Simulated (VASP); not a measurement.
Runs of VASP 6.6.1 on VN2. The structure is that of space group I4/mcm (No. 140), or close to it. The cells are those of the table. 

| cell | further INCAR settings | gap on the mesh (eV) | pressure (GPa) | largest force (eV/Å) |
| --- | --- | --- | --- | --- |
| a = 3.970 Å, angles 114.3, 114.3, 100.2°, 6 atoms | ALGO = Fast; EDIFF = 1e-06; NBANDS = 32 | none | (a) | 0.07 |
| a = 3.891 Å, angles 112.8, 112.8, 103.0°, 6 atoms | ALGO = Fast; EDIFF = 1e-07; NBANDS = 32 | none | 8.8 | 0.15 |
| a = 4.049 Å, angles 112.1, 112.1, 104.3°, 6 atoms | ALGO = Fast; EDIFF = 1e-06; NBANDS = 32 | none | -26.5 | 0.70 |
| a = 4.068 Å, angles 114.3, 114.3, 100.2°, 6 atoms | ALGO = Fast; EDIFF = 1e-07; NBANDS = 32 | none | (b) | 0.62 |
| a = 3.911 Å, angles 115.1, 115.1, 98.8°, 6 atoms | ALGO = Fast; EDIFF = 1e-06; NBANDS = 32 | none | 12.1 | 0.51 |

Alike in all rows: task single point; level PBE; potentials or basis VASP PAW PBE potentials, release 64 (V_sv, N); no spin polarisation; k mesh 16 × 16 × 16; cutoff (eV) 520; smearing gaussian 0.15 eV.

Task: Estimate the missing entries.

Result: (a) -6.0; (b) -24.7.

Caveats: the run has no spin polarisation; the stress differs along the axes, from -12 to -3 GPa (at least some runs); the stress differs along the axes, from 4 to 18 GPa (at least some runs); the stress differs along the axes, from -36 to -7 GPa (at least some runs); the cell stands under tension (at least some runs); the stress differs along the axes, from -4 to 20 GPa (at least some runs).

A gap of «none» marks levels without a gap at the run's occupations.

Timing: 5 timed runs behind this (PBE single point; inputs of 6 atoms) took 8 to 19 min of wall time each (median 17 min), on one MPI rank of AMD EPYC 9755 or virtual AMD Turin. Launch command: `mpirun -np 1 vasp_std > vasp.out`. The hosts were shared, so the times are rough.
